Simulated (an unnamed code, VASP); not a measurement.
## MoSe: VASP beside the unnamed code

File INCAR:

```
SYSTEM = MoSe
PREC = Accurate ; ENCUT = 520
EDIFF = 1E-7 ; ISMEAR = 0
SIGMA = 0.1 ; LREAL = .False.
LASPH = .True. ; NELM = 150
ALGO = Normal ; ISIF = 2
LWAVE = .False. ; LCHARG = .False.
ISPIN = 2 ; MAGMOM = 0.5 0
LORBIT = 11 ; LMAXMIX = 4
GGA = PE ; NBANDS = 21
```

Contents of KPOINTS:

```
Automatic mesh
0
Gamma
  12 12 12
  0 0 0
```

POSCAR

```
MoSe
1.0
    0.0000000000      2.8392909712      2.8392909712
    2.8392909712      0.0000000000      2.8392909712
    2.8392909712      2.8392909712      0.0000000000
Mo Se
1 1
Direct
    0.0000000000      0.0000000000      0.0000000000
    0.2500000000      0.2500000000      0.2500000000
```

Input for the unnamed code:

```yaml
crystal:
  lattice:
    - [0.0, 2.8392909712, 2.8392909712]
    - [2.8392909712, 0.0, 2.8392909712]
    - [2.8392909712, 2.8392909712, 0.0]
  atoms:
    - { symbol: Mo, position: [0.0, 0.0, 0.0], spin: 0.5 }
    - { symbol: Se, position: [0.25, 0.25, 0.25] }
basis:
  ecutwfc: 420
kpoints:
  mp_grid: { grid: [12, 12, 12] }
hamiltonian:
  xc: pbe
scf:
  occupations: { method: gaussian, width: 0.1 }
  lower_state_search: "off"
output:
  forces: true
  stress: true
  eigenvalues: true
  populations: true
  write_density: true
  write_potential: true
  elf: true
  volumetric_format: npy
magnetization:
  spin_polarized: true
```

Alike in both runs: task single point; functional PBE; k mesh 12 × 12 × 12; occupations gaussian, width 0.1 eV; collinear spin.

```csv
,VASP,unnamed code
version,VASP 6.6.1,unnamed code
potentials or method,"VASP PAW PBE potentials, release 64 (Mo_sv, Se)","scalar-relativistic, plane waves, PAW"
plane-wave cutoff (eV),520,420
valence electrons in the cell,20,30
```

|  | VASP | unnamed code | unnamed code less VASP |
| --- | --- | --- | --- |
| gap on the k mesh at the Fermi level (eV) | none | none | - |
| pressure (GPa) | -1.4 | 0.0 | +1.43 |
| net moment per atom (μB) | 0.11 | 0.58 | +0.471 |
| size of the moment on the site where the two differ most (μB) | 0.20 | 0.82 | +0.614 |

The net moments are unlike, so the other rows may belong to different states. Site moments also hang on the region over which each program counts them. A gap of «none» marks a metal or a gap that the smearing closes. VASP's potentials hold 20 valence electrons a cell and the unnamed code's 30, so a difference there can come from the potentials and not from the codes.

How long it took:

- unnamed code: 33 s of wall time on 1 thread of an Intel Xeon at 2.7 GHz, started by `dft run input.yaml --threads 1 --pin off --max-ram 2560MiB --backend cpu --events-out ev --progress --plain --runs-dir out`.

Each run was timed once on a host shared with other jobs, which can slow it. A time includes anything else that the run computed. The unnamed code was a development build. These times show the scale of the cost.
